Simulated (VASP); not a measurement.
Here is a VASP 6.6.1 calculation.

The input INCAR:

```
SYSTEM = In16AgO24
PREC = Accurate
ENCUT = 520
EDIFF = 1E-6
ISMEAR = -1
SIGMA = 0.01
LREAL = Auto
LASPH = .TRUE.
NELM = 120
ALGO = Normal
ISIF = 2
LWAVE = .FALSE.
LCHARG = .FALSE.
GGA = PE
NBANDS = 208
NELECT = 362.0
GGA_COMPAT = .FALSE.
```

The input KPOINTS:

```
Automatic mesh
0
G
  1 1 1
  0 0 0
```

File POSCAR:

```
In16AgO24
1.0
   -5.1442825100      5.1442825100      5.1442825100
    5.1442825100     -5.1442825100      5.1442825100
    5.1442825100      5.1442825100     -5.1442825100
In O Ag
16 24 1
Direct
    0.2806431733      0.5371309888      0.7470271682
    0.7153732966      0.4680252100      0.2523169043
   -0.0005469955      0.4985027091     -0.0049774185
    0.0017349985      0.0012936351      0.4967477495
    0.7502546303      0.2864781144      0.5382066200
    0.2222363173      0.6903674336      0.4406265593
    0.8098081638      0.0321606851      0.7504795123
    0.2137684021      0.9641093507      0.2519648656
    0.5361538034      0.7499697022      0.2879779288
    0.7525998926      0.7849185930      0.0370228636
    0.5000496343      0.0002179803      0.0359493274
    0.4990031177      0.5007921437      0.4956574475
    0.2563857992      0.2196095960      0.9664523563
    0.4681689857      0.2780856213      0.7185974995
    0.9631467360      0.2438508250      0.2101217009
    0.0322391780      0.7476734610      0.7845047882
    0.5467664506      0.7728699003      0.5457324751
    0.7717616212      0.5446560220      0.5372479501
    0.5082521403      0.2423774128      0.9667944853
    0.7728222401      0.7284990451      0.2655496382
    0.2238392790      0.4525432004      0.4559111733
    0.2700187099      0.0081456683      0.0488824728
    0.4560612504      0.4638952204      0.2278168461
    0.9556044294      0.7274246846      0.9927711283
    0.7380667909      0.2302393714      0.2788858985
    0.9489871426      0.4923136289      0.2194461246
    0.2260401588      0.9534704639      0.4990673174
    0.0477256752      0.2716273372      0.0035781454
    0.0363458223      0.4924720283      0.7641128506
    0.7341023547      0.9919827542      0.9585055606
    0.2703082954      0.7300586815      0.2265224174
    1.0079281075      0.9570094123      0.7273750635
    0.7273802163      0.2741818427      0.7730712606
    0.2578368775      0.7661782063      0.7245638622
    0.2286679937      0.2764426436      0.7321787084
    0.4921471884      0.7622336179      0.0408779246
    0.0077741933      0.0441928144      0.2718432881
    0.7701964014      0.0405683033      0.4966778874
    0.5432768599      0.5512864763      0.7705347294
    0.4596828372      0.2299510446      0.4563447912
    0.4999842971      1.0001512213      0.7372660416
```

Potentials or basis: VASP PAW PBE potentials, release 64 (In_d, O, Ag).

Launch:

```bash
$ cat potpaw_PBE.64/In_d/POTCAR potpaw_PBE.64/O/POTCAR potpaw_PBE.64/Ag/POTCAR > POTCAR
$ mpirun -np 1 vasp_gam > vasp.out
```

Question: Estimate the largest force.

Answer: 0.060 eV/Å.

Forces on the atoms (eV/Å):
```
In  -0.017  0.007 -0.011
In   0.011  0.003  0.006
In   0.012  0.002  0.004
In  -0.001 -0.001 -0.014
In   0.005 -0.003 -0.001
In   0.038  0.027  0.001
In   0.024  0.003 -0.031
In  -0.003  0.002 -0.004
In   0.001  0.004  0.001
In  -0.006  0.013 -0.003
In  -0.038 -0.033  0.032
In  -0.003  0.011  0.000
In   0.014 -0.011 -0.006
In   0.001  0.034 -0.029
In   0.008  0.009  0.012
In   0.002 -0.006 -0.015
O    0.031 -0.011 -0.005
O   -0.005 -0.003  0.005
O   -0.020  0.006  0.005
O   -0.006 -0.003  0.003
O   -0.005  0.013 -0.010
O    0.004 -0.020  0.004
O   -0.002 -0.002  0.002
O   -0.002 -0.006  0.003
O   -0.004  0.004  0.019
O   -0.011 -0.019 -0.021
O    0.005  0.030  0.010
O    0.014  0.008  0.006
O   -0.002 -0.002  0.004
O    0.001 -0.019 -0.008
O   -0.001 -0.005  0.024
O   -0.021  0.018  0.010
O   -0.010  0.002 -0.031
O    0.005 -0.004  0.020
O    0.009 -0.005 -0.011
O   -0.017 -0.002 -0.005
O   -0.001 -0.004  0.002
O   -0.003 -0.023  0.003
O    0.020 -0.009  0.018
O   -0.022 -0.001  0.006
Ag  -0.004 -0.004  0.004
```

Caveat: the k points lie up to 0.86 Å⁻¹ apart, too coarse for converged energies, forces and pressures; the cell carries a net charge on a neutralising background, which shifts energy and pressure.

Cost: the PBE single point behind this (41 atoms in its input) needed 9.2 min on one MPI rank of Intel Xeon 8259CL. The host was shared, so the time is rough.
